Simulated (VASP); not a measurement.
SrCl2, 3 atoms in the cell. Symmetry: Fm-3m, No. 225, cubic system. Conventional cell: a = 7.179 Å, b = 7.179 Å, c = 7.179 Å, α = 90.00°, β = 90.00°, γ = 90.00°. Sr (site symmetry m-3m) has 8 Cl at 3.11 Å within 4.1 Å. Within 4.1 Å of Cl (site symmetry -43m) lie 4 Sr at 3.11 Å and 6 Cl at 3.59 Å. 

| Quantity | Value |
| --- | --- |
| Program | VASP 6.6.1 |
| Task | single point |
| Functional | RPBE |
| Potentials or basis | VASP PAW PBE potentials, release 64 (Sr_sv, Cl) |
| Cutoff | 500 eV |
| k mesh | 4 × 4 × 4 |
| Occupations | gaussian, width 0.01 eV |
| Spin | no spin polarisation |
| Dipole correction | no |
| Further INCAR settings | ALGO = Normal; EDIFF = 1e-06; NBANDS = 19 |

Potentials or basis: VASP PAW PBE potentials, release 64 (Sr_sv, Cl).

Command:

```bash
$ cat potpaw_PBE.64/Sr_sv/POTCAR potpaw_PBE.64/Cl/POTCAR > POTCAR
$ mpirun -np 1 vasp_std > vasp.out
```

Hardware: 1 thread of Intel Xeon 8481C (shared host).

Q: How long does it take, and how much memory?

A: Run time: 42 s on 1 thread of Intel Xeon 8481C, with other jobs on the host, peak memory 0.24 GiB. Counts: scf iterations 14, k points 8.
